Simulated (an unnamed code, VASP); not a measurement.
**One calculation of KCl, two programs**

```
K Cl
1.0
     0.00000   -3.30143   -2.96650
    -3.30143    0.00000   -2.96650
     3.30143    3.30143   -5.93300
K Cl
2 2
Direct
  0.93732 0.08081 0.00000
  0.56268 0.41919 0.50000
  0.75000 0.75000 0.75000
  0.25000 0.25000 0.25000
```

Change from the starting cell: mode 4 frozen in at -0.331 Å, strain +e along z and -e/2 along x and y -0.0700.

Alike in both runs: task single point; functional PBE; k mesh 6 × 6 × 6; occupations gaussian, width 0.05 eV; no spin polarisation.

```csv
,VASP,unnamed code
version,VASP 6.6.1,unnamed code
potentials or method,"VASP PAW PBE potentials, release 64 (K_sv, Cl)","scalar-relativistic, plane waves, PAW"
plane-wave cutoff (eV),520,420
valence electrons in the cell,32,32
```

The unnamed code gave:

| Quantity | Value |
| --- | --- |
| gap on the k mesh at the Fermi level (eV) | 5.03 |
| least direct gap on the mesh (eV) | 5.03 |
| pressure (GPa) | 1.1 |
| traceless stress, the component that is largest in VASP (GPa) | 2.15 |
| rms of the force components (eV/Å) | 0.115 |

What did VASP give for the same quantities?

gap on the k mesh at the Fermi level (eV): 5.03; least direct gap on the mesh (eV): 5.03; pressure (GPa): 1.1; traceless stress, the component that is largest in VASP (GPa): 2.19; rms of the force components (eV/Å): 0.117.

Atom by atom the forces differ by 0.002 eV/Å (rms over components). With one functional, cell and mesh, what is left measures potentials, basis and numerics.

Time and hardware:

|  | VASP | unnamed code |
| --- | --- | --- |
| wall time | not given | 30 s |
| run on | 1 core | 1 thread |
| processor | Intel Xeon 6975P-C (Granite Rapids) | Arm Neoverse N1 |
| launch command | `mpirun -np 1 vasp_std > vasp.out` | `dft run input.yaml --threads 1 --pin off --max-ram 2048MiB --backend cpu --events-out ev --progress --plain --runs-dir out` |

Each run was timed once on a host shared with other jobs, which can slow it. A time includes anything else that the run computed. The unnamed code was a development build.
